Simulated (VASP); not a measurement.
# SrSc3Zn (Pm-3m) in VASP: further runs

Runs on SrSc3Zn. Level: PBE. Tasks: single point, relaxation of cell and atoms.

Program: VASP 6.6.1. These are calculated values, not measurements. Logs are shortened: lines on timing, memory, paths and dates and some standing lists are left out, and cuts for length are marked.

**1. The cell of the first run**

Symmetry: Pm-3m, No. 221, cubic system. The conventional cell has a = 5.194 Å, b = 5.194 Å, c = 5.194 Å, α = 90.00°, β = 90.00°, γ = 90.00°. Sr (site symmetry m-3m) has 6 Sc at 2.60 Å within 3.4 Å. Sc (site symmetry 4/mmm) has 2 Sr at 2.60 Å within 3.4 Å. Zn (site symmetry m-3m) has 12 Sc at 3.67 Å and 8 Sr at 4.50 Å within 4.8 Å.

The cell was generated, and may not be a known phase.

**2. Single point, PBE**

The input, INCAR:

```
ALGO = Normal
EDIFF = 1E-6
ENCUT = 500
GGA = PE
GGA_COMPAT = F
ISIF = 2
ISMEAR = 0
LASPH = T
LCHARG = T
LELF = T
LREAL = F
LVHAR = T
LWAVE = F
NBANDS = 36
NELM = 120
PREC = Accurate
SIGMA = 0.1
```

The input, KPOINTS:

```
k-points
0
Gamma
  4 4 4
```

The input, POSCAR:

```
SrSc3Zn
1.0
    5.1938475110      0.0000000000      0.0000000000
    0.0000000000      5.1938475110      0.0000000000
    0.0000000000      0.0000000000      5.1938475110
Sr Sc Zn
1 3 1
Direct
    0.0000000000      0.0000000000      0.0000000000
    0.5000000000      0.0000000000      0.0000000000
    0.0000000000      0.5000000000      0.0000000000
    0.0000000000      0.0000000000      0.5000000000
    0.5000000000      0.5000000000      0.5000000000
```

Potentials or basis: VASP PAW PBE potentials, release 64 (Sr_sv, Sc_sv, Zn).

Launch:

```bash
cat potpaw_PBE.64/Sr_sv/POTCAR potpaw_PBE.64/Sc_sv/POTCAR potpaw_PBE.64/Zn/POTCAR > POTCAR
mpirun -np 1 vasp_std > vasp.out
```

OUTCAR:

```text
EDIFF = 1E-6
   ENCUT = 500
   GGA = PE
   ISIF = 2
   ISMEAR = 0
   LASPH = T
   LREAL = F
   NELM = 120
   PREC = Accurate

 ion  position               nearest neighbor table
   1  0.000  0.000  0.000-   2 2.60   3 2.60   4 2.60   4 2.60   3 2.60   2 2.60
   2  0.500  0.000  0.000-   1 2.60   1 2.60
   3  0.000  0.500  0.000-   1 2.60   1 2.60
   4  0.000  0.000  0.500-   1 2.60   1 2.60
   5  0.500  0.500  0.500-

  LATTYP: Found a simple cubic cell.
 ALAT       =     5.1938475110

  Lattice vectors:

 A1 = (   5.1938475110,   0.0000000000,   0.0000000000)
 A2 = (   0.0000000000,   5.1938475110,   0.0000000000)
 A3 = (   0.0000000000,   0.0000000000,   5.1938475110)

Analysis of symmetry for initial positions (statically):
=====================================================================
 Subroutine PRICEL returns:
 Original cell was already a primitive cell.

 Routine SETGRP: Setting up the symmetry group for a
 simple cubic supercell.

 Subroutine GETGRP returns: Found 48 space group operations
 (whereof 48 operations were pure point group operations)
 out of a pool of 48 trial point group operations.

The static configuration has the point symmetry O_h .

Analysis of symmetry for dynamics (positions and initial velocities):
=====================================================================
 Subroutine PRICEL returns:
 Original cell was already a primitive cell.

 Routine SETGRP: Setting up the symmetry group for a
 simple cubic supercell.

 Subroutine GETGRP returns: Found 48 space group operations
 (whereof 48 operations were pure point group operations)
 out of a pool of 48 trial point group operations.

The dynamic configuration has the point symmetry O_h .

 Subroutine INISYM returns: Found 48 space group operations
 (whereof 48 operations are pure point group operations),
 and found     1 'primitive' translations

----------------------------------------------------------------------------------------

                                     Primitive cell

  volume of cell :     140.1095

  direct lattice vectors                    reciprocal lattice vectors
     5.193847511  0.000000000  0.000000000     0.192535495  0.000000000  0.000000000
     0.000000000  5.193847511  0.000000000     0.000000000  0.192535495  0.000000000
     0.000000000  0.000000000  5.193847511     0.000000000  0.000000000  0.192535495

  length of vectors
     5.193847511  5.193847511  5.193847511     0.192535495  0.192535495  0.192535495

  position of ions in fractional coordinates (direct lattice)
     0.000000000  0.000000000  0.000000000
     0.500000000  0.000000000  0.000000000
     0.000000000  0.500000000  0.000000000
     0.000000000  0.000000000  0.500000000
     0.500000000  0.500000000  0.500000000

  ion indices of the primitive-cell ions
   primitive index   ion index
                 1           1
                 2           2
                 3           3
                 4           4
                 5           5

----------------------------------------------------------------------------------------

 KPOINTS: k-points

Automatic generation of k-mesh.
 Grid dimensions read from file:
 generate k-points for:    4    4    4

 Generating k-lattice:

  Cartesian coordinates                     Fractional coordinates (reciprocal lattice)
     0.048133874  0.000000000  0.000000000     0.250000000  0.000000000  0.000000000
     0.000000000  0.048133874  0.000000000     0.000000000  0.250000000  0.000000000
     0.000000000  0.000000000  0.048133874     0.000000000  0.000000000  0.250000000

  Length of vectors
     0.048133874  0.048133874  0.048133874

  Shift w.r.t. Gamma in fractional coordinates (k-lattice)
     0.000000000  0.000000000  0.000000000

 Subroutine IBZKPT returns following result:
 ===========================================

 Found     10 irreducible k-points:

 Following reciprocal coordinates:
            Coordinates               Weight
  0.000000  0.000000  0.000000      1.000000
  0.250000  0.000000  0.000000      6.000000
  0.500000  0.000000  0.000000      3.000000
  0.250000  0.250000  0.000000     12.000000
  0.500000  0.250000  0.000000     12.000000
  0.500000  0.500000  0.000000      3.000000
  0.250000  0.250000  0.250000      8.000000
  0.500000  0.250000  0.250000     12.000000
  0.500000  0.500000  0.250000      6.000000
  0.500000  0.500000  0.500000      1.000000
   k-points           NKPTS =     10   k-points in BZ     NKDIM =     10   number of bands    NBANDS=     36
   number of dos      NEDOS =    301   number of ions     NIONS =      5
   total plane-waves  NPLWV =  64000
   dimension x,y,z NGX =    40 NGY =   40 NGZ =   40
   dimension x,y,z NGXF=    80 NGYF=   80 NGZF=   80
   ions per type =               1   3   1
   NGX,Y,Z   is equivalent  to a cutoff of  12.80, 12.80, 12.80 a.u.
   NGXF,Y,Z  is equivalent  to a cutoff of  25.61, 25.61, 25.61 a.u.
 SYSTEM =  unknown system
   PREC   = accura    normal or accurate (medium, high low for compatibility)
   ISTART =      0    job   : 0-new  1-cont  2-samecut
   ICHARG =      2    charge: 1-file 2-atom 10-const
   ISPIN  =      1    spin polarized calculation?
   LNONCOLLINEAR =      F non collinear calculations
   LSORBIT =      F    spin-orbit coupling
   LASPH  =      T    aspherical Exc in radial PAW
   ENCUT  =  500.0 eV  36.75 Ry    6.06 a.u.   9.47  9.47  9.47*2*pi/ulx,y,z
   NELM   =    120;   NELMIN=  2; NELMDL= -5     # of ELM steps
   EDIFF  = 0.1E-05   stopping-criterion for ELM
   LREAL  =      F    real-space projection
   EDIFFG = 0.1E-04   stopping-criterion for IOM
   NSW    =      0    number of steps for IOM
   IBRION =     -1    ionic relax: 0-MD 1-quasi-New 2-CG
   NFREE  =      0    steps in history (QN), initial steepest desc. (CG)
   ISIF   =      2    stress and relaxation
   ISYM   =      2    0-nonsym 1-usesym 2-fastsym
   POTIM  = 0.5000    time-step for ionic-motion
   TEBEG  =    0.0;   TEEND  =   0.0 temperature during run
   PSTRESS=    0.0 pullay stress
   NELECT =      55.0000    total number of electrons
   NUPDOWN=      -1.0000    fix difference up-down
   EMIN   =  10.00;   EMAX   =-10.00  energy-range for DOS
   EFERMI =   0.00;   METHOD = LEGACY
   ISMEAR =     0;   SIGMA  =   0.10  broadening in eV -4-tet -1-fermi 0-gaus
   EFERMI_NEDOS =   21; number of points for ismear=-14 and -15
   IALGO  =     38    algorithm
   IMIX   =      4    mixing-type and parameters
     AMIX     =   0.40;   BMIX     =  1.00
     AMIX_MAG =   1.60;   BMIX_MAG =  1.00
  volume/ion in A,a.u.               =      28.02       189.10
  Fermi-wavevector in a.u.,A,eV,Ry     =   1.198689  2.265194 19.549605  1.436855
  Thomas-Fermi vector in A             =   2.334571
   LORBIT       =      0    0 simple, 1 ext, 2 COOP (PROOUT), +10 PAW based schemes
   GGA     = PE    functional components
   LHFCALC =     F    Hartree Fock is set to
   AEXX    =    0.0000 exact exchange contribution
   IVDW    =     0    specifies the selected vdW correction
   LEPSILON=     F    determine dielectric tensor
   LRPA    =     F    only Hartree local field effects (RPA)
 non-spin polarized calculation
 Gauss-broadening in eV      SIGMA  =   0.10
  energy-cutoff  :      500.00
  volume of cell :      140.11
 maximum number of plane-waves:      3585
 NGX is ok and might be reduce to    40

 number of electron      54.9999948 magnetization

 Free energy of the ion-electron system (eV)
  ---------------------------------------------------
  ext. energy  EPLUGINS =         0.00000000
  ---------------------------------------------------
  free energy    TOTEN  =       -14.60260179 eV

  energy without entropy =      -14.56629469  energy(sigma->0) =      -14.58444824

 E-fermi :   2.5242     XC(G=0):  -9.1670

 val. band max:        2.5083868434   @ k =   0.2500   0.0000   0.0000
 cond. band min:       2.5390937269   @ k =   0.5000   0.5000   0.0000
 fundamental gap:      0.0307068835
 Fermi energy:         2.5242249848

 k-point     1 :       0.0000    0.0000    0.0000
  band No.  band energies     occupation
      1     -47.5269      2.00000
      2     -47.5077      2.00000
      3     -47.5077      2.00000
      4     -32.6603      2.00000
      5     -26.3676      2.00000
      6     -26.3676      2.00000
[... 28 lines left out ...]
     35       4.1956      0.00000
     36       4.1956      0.00000

 k-point     2 :       0.2500    0.0000    0.0000
  band No.  band energies     occupation
      1     -47.5244      2.00000
      2     -47.5098      2.00000
      3     -47.5077      2.00000
      4     -32.6821      2.00000
      5     -26.3637      2.00000
      6     -26.3637      2.00000
[... 28 lines left out ...]
     35       4.2506      0.00000
     36       4.2506      0.00000

 k-point     3 :       0.5000    0.0000    0.0000
  band No.  band energies     occupation
      1     -47.5205      2.00000
      2     -47.5133      2.00000
      3     -47.5077      2.00000
      4     -32.7035      2.00000
      5     -26.3597      2.00000
      6     -26.3597      2.00000
[... 28 lines left out ...]
     35       3.9299      0.00000
     36       4.2757      0.00000
[... 196 lines left out ...]
 k-point     9 :       0.5000    0.5000    0.2500
  band No.  band energies     occupation
      1     -47.5137      2.00000
      2     -47.5133      2.00000
      3     -47.5133      2.00000
      4     -32.7674      2.00000
      5     -26.2939      2.00000
      6     -26.2500      2.00000
[... 28 lines left out ...]
     35       4.5800      0.00000
     36       4.6254      0.00000

 k-point    10 :       0.5000    0.5000    0.5000
  band No.  band energies     occupation
      1     -47.5133      2.00000
      2     -47.5133      2.00000
      3     -47.5133      2.00000
      4     -32.7884      2.00000
      5     -26.2500      2.00000
      6     -26.2500      2.00000
[... 28 lines left out ...]
     35       4.6537      0.00000
     36       4.6558      0.00000

------------------------ aborting loop because EDIFF is reached ----------------------------------------

  FORCE on cell =-STRESS in cart. coord.  units (eV):
  Direction    XX          YY          ZZ          XY          YZ          ZX
  --------------------------------------------------------------------------------------
  -------------------------------------------------------------------------------------
  Total        0.4504746      0.4504746      0.4504746      0.0000000     -0.0000000      0.0000000
  in kB        5.1512575      5.1512575      5.1512575      0.0000000     -0.0000000      0.0000000
  external PRESSURE =       5.1512575 kB  Pullay stress =       0.0000000 kB

 VOLUME and BASIS-vectors are now :
 -----------------------------------------------------------------------------
  energy-cutoff  :      500.00
  volume of cell :      140.11
      direct lattice vectors                 reciprocal lattice vectors
     5.193847511  0.000000000  0.000000000     0.192535495  0.000000000  0.000000000
     0.000000000  5.193847511  0.000000000     0.000000000  0.192535495  0.000000000
     0.000000000  0.000000000  5.193847511     0.000000000  0.000000000  0.192535495

 POSITION                                       TOTAL-FORCE (eV/Angst)
 -----------------------------------------------------------------------------------
      0.00000      0.00000      0.00000         0.000000      0.000000      0.000000
      2.59692      0.00000      0.00000         0.000000      0.000000      0.000000
      0.00000      2.59692      0.00000         0.000000      0.000000      0.000000
      0.00000      0.00000      2.59692         0.000000      0.000000      0.000000
      2.59692      2.59692      2.59692         0.000000      0.000000      0.000000
 -----------------------------------------------------------------------------------
    total drift:                               -0.000000      0.000000     -0.000000

  FREE ENERGIE OF THE ION-ELECTRON SYSTEM (eV)
  ---------------------------------------------------
  free  energy   TOTEN  =       -14.6026017866 eV

  energy  without entropy=      -14.5662946873  energy(sigma->0) =      -14.58444824
```

Wall time 79 s (1 thread of Intel Xeon 8481C, shared host); peak memory 0.26 GiB.

Results:

| Item | Value |
| --- | --- |
| Free energy | -14.6026 eV |
| Pressure | 0.5 GPa |
| Band gap on the k mesh | zero (an odd number of electrons rules out a gap without spin polarisation) |

Levels at points of the mesh, in eV from the Fermi level:
```tsv
k point	band 26	band 27	band 28	band 29	band 30	band 31
(0.00, 0.00, 0.00)	-0.82	-0.82	-0.42	0.14	0.14	0.97
(0.50, 0.00, 0.00)	-1.18	-0.47	0.13	0.55	0.76	0.80
(0.50, 0.50, 0.00)	-0.73	-0.73	0.01	0.50	0.54	0.62
(0.50, 0.50, 0.50)	-0.54	-0.54	-0.54	0.80	0.80	0.80
```

**3. Relaxation of cell and atoms, PBE**

This run uses another cell than the first one, of 19.63 Å³/atom.

The input, INCAR:

```
ALGO     = Normal         # electronic algorithm
EDIFF    = 1E-7           # SCF threshold, eV
EDIFFG   = -0.04          # ionic threshold
ENCUT    = 500            # plane-wave cutoff, eV
GGA      = PE             # functional
GGA_COMPAT= False        
IBRION   = 2              # ionic algorithm
ISIF     = 3              # what is computed and relaxed
ISMEAR   = 0              # smearing method
LASPH    = True           # aspherical terms in the spheres
LCHARG   = False          # write CHGCAR
LREAL    = False          # projectors in reciprocal space
LWAVE    = False          # write WAVECAR
NELM     = 120            # most SCF steps
NELMIN   = 4            
NSW      = 90             # ionic steps
PREC     = Accurate       # precision mode
SIGMA    = 0.1            # smearing width, eV
```

KPOINTS is that of step 2.

Edit POSCAR of step 2 so:

```diff
@@ -2,5 +2,5 @@
 1.0
-    5.1938475110      0.0000000000      0.0000000000
-    0.0000000000      5.1938475110      0.0000000000
-    0.0000000000      0.0000000000      5.1938475110
+    4.6124822700      0.0000000000      0.0000000000
+    0.0000000000      4.6124822700      0.0000000000
+    0.0000000000      0.0000000000      4.6124822700
 Sr Sc Zn
```

Potentials or basis: VASP PAW PBE potentials, release 64 (Sr_sv, Sc_sv, Zn).

Launch:

```bash
cat potpaw_PBE.64/Sr_sv/POTCAR potpaw_PBE.64/Sc_sv/POTCAR potpaw_PBE.64/Zn/POTCAR > POTCAR
mpirun -np 1 vasp_std > vasp.out
```

Wall time 3.3 min (1 thread of Intel Xeon 8481C, shared host); peak memory 0.22 GiB.

It converged, with:

* Free energy: -14.5785 eV
* Relaxed volume: 28.98 Å³/atom
* Relaxed cell: a = 5.252 Å, b = 5.252 Å, c = 5.252 Å, α = 90.00°, β = 90.00°, γ = 90.00°
* Space group after relaxing (to 0.1 Å): Pm-3m (No. 221)
* Energy gained by relaxing: 342.3 meV/atom
* Ionic steps: 4
* Pressure after relaxing: -0.1 GPa
* Band gap on the k mesh: zero (an odd number of electrons rules out a gap without spin polarisation)

Step by step:
```csv
step,energy change (eV),largest force (eV/Å),pressure (GPa),volume (Å³)
1,0.0000,0.0000,19.27,98.13
2,-1.6887,0.0000,0.95,135.62
3,-1.7029,0.0000,0.56,138.67
4,-1.7114,0.0000,-0.12,144.90
```

Final structure:
```yaml
crystal:
  lattice:
    - [5.25237, 0.00000, 0.00000]
    - [0.00000, 5.25237, 0.00000]
    - [0.00000, 0.00000, 5.25237]
  atoms:
    - { symbol: Sr, position: [0.00000, 0.00000, 0.00000] }
    - { symbol: Sc, position: [0.50000, 0.00000, 0.00000] }
    - { symbol: Sc, position: [0.00000, 0.50000, 0.00000] }
    - { symbol: Sc, position: [0.00000, 0.00000, 0.50000] }
    - { symbol: Zn, position: [0.50000, 0.50000, 0.50000] }
```

Levels at points of the mesh, in eV from the Fermi level:
```csv
k point,band 24,band 25,band 26,band 27,band 28,band 29,band 30,band 31,band 32,band 33
"(0.00, 0.00, 0.00)",-1.46,-1.46,-0.78,-0.78,-0.53,0.18,0.18,0.95,0.95,0.95
"(0.50, 0.00, 0.00)",-1.35,-1.10,-1.10,-0.44,0.12,0.56,0.75,0.77,0.77,1.30
"(0.50, 0.50, 0.00)",-1.61,-1.13,-0.67,-0.67,0.06,0.48,0.54,0.62,0.62,1.39
"(0.50, 0.50, 0.50)",-0.97,-0.97,-0.55,-0.55,-0.55,0.80,0.80,0.80,1.19,1.96
```

Caveat: the volume moved by over 15 % at a fixed basis, so the end points are rough.

**4. Single point, PBE, collinear spin**

The input, INCAR:

```
  ALGO = Normal
  EDIFF = 1E-6
  ENCUT = 500
  GGA = PE
  GGA_COMPAT = F
  ISIF = 2
  ISMEAR = 0
  ISPIN = 2
  LASPH = T
  LCHARG = F
  LMAXMIX = 4
  LORBIT = 11
  LREAL = F
  LWAVE = F
  MAGMOM = 0 1 1 1 0
  NBANDS = 40
  NELM = 200
  PREC = Accurate
  SIGMA = 0.1
```

KPOINTS is that of step 3.

Edit POSCAR of step 3 so:

```diff
@@ -2,5 +2,5 @@
 1.0
-    4.6124822700      0.0000000000      0.0000000000
-    0.0000000000      4.6124822700      0.0000000000
-    0.0000000000      0.0000000000      4.6124822700
+    5.1938475110      0.0000000000      0.0000000000
+    0.0000000000      5.1938475110      0.0000000000
+    0.0000000000      0.0000000000      5.1938475110
 Sr Sc Zn
```

Launch:

```bash
cat potpaw_PBE.64/Sr_sv/POTCAR potpaw_PBE.64/Sc_sv/POTCAR potpaw_PBE.64/Zn/POTCAR > POTCAR
mpirun -np 1 vasp_std > vasp.out
```

It took 2.8 min on 1 thread of Intel Xeon 8481C, shared host; peak memory 0.33 GiB.

The run converged. Its results:

```yaml
Free_energy: -14.6026 eV
Pressure: 0.5 GPa
Net_moment: 0.00 μB per cell
Valence_electrons_inside_the_program's_atomic_spheres: Sr 8.75; Sc 9.43; Zn 10.52
```

Levels at points of the mesh, in eV from the Fermi level:
Spin up:
| k point | band 26 | band 27 | band 28 | band 29 | band 30 | band 31 |
| --- | --- | --- | --- | --- | --- | --- |
| (0.00, 0.00, 0.00) | -0.82 | -0.82 | -0.42 | 0.14 | 0.14 | 0.97 |
| (0.50, 0.00, 0.00) | -1.18 | -0.47 | 0.13 | 0.55 | 0.76 | 0.80 |
| (0.50, 0.50, 0.00) | -0.73 | -0.73 | 0.01 | 0.50 | 0.54 | 0.62 |
| (0.50, 0.50, 0.50) | -0.54 | -0.54 | -0.54 | 0.80 | 0.80 | 0.80 |
Spin down:
| k point | band 25 | band 26 | band 27 | band 28 | band 29 | band 30 | band 31 | band 32 |
| --- | --- | --- | --- | --- | --- | --- | --- | --- |
| (0.00, 0.00, 0.00) | -1.56 | -0.82 | -0.82 | -0.42 | 0.14 | 0.14 | 0.97 | 0.97 |
| (0.50, 0.00, 0.00) | -1.18 | -1.18 | -0.47 | 0.13 | 0.55 | 0.76 | 0.80 | 0.80 |
| (0.50, 0.50, 0.00) | -1.07 | -0.73 | -0.73 | 0.02 | 0.50 | 0.54 | 0.62 | 0.62 |
| (0.50, 0.50, 0.50) | -1.02 | -0.54 | -0.54 | -0.54 | 0.80 | 0.80 | 0.80 | 1.35 |

**5. The runs side by side**

```csv
task,spin,cell,gap on the mesh (eV),pressure (GPa)
single point,off,"a = 5.194 Å, 5 atoms",none,0.5
relaxation of cell and atoms,off,"relaxed from a = 4.612 Å, 5 atoms",none,-0.1
single point,collinear,"a = 5.194 Å, 5 atoms",none,0.5
```

Alike in all rows: level PBE; potentials or basis VASP PAW PBE potentials, release 64 (Sr_sv, Sc_sv, Zn); k mesh 4 × 4 × 4; cutoff (eV) 500; smearing gaussian 0.1 eV.

Caveats: the volume moved by over 15 % at a fixed basis, so the end points are rough (at least some runs).

Total energies depend on the potentials used, so only differences within one code and one set of settings carry meaning.

The gap in the log of VASP goes by the Fermi energy; the results here count the filled bands.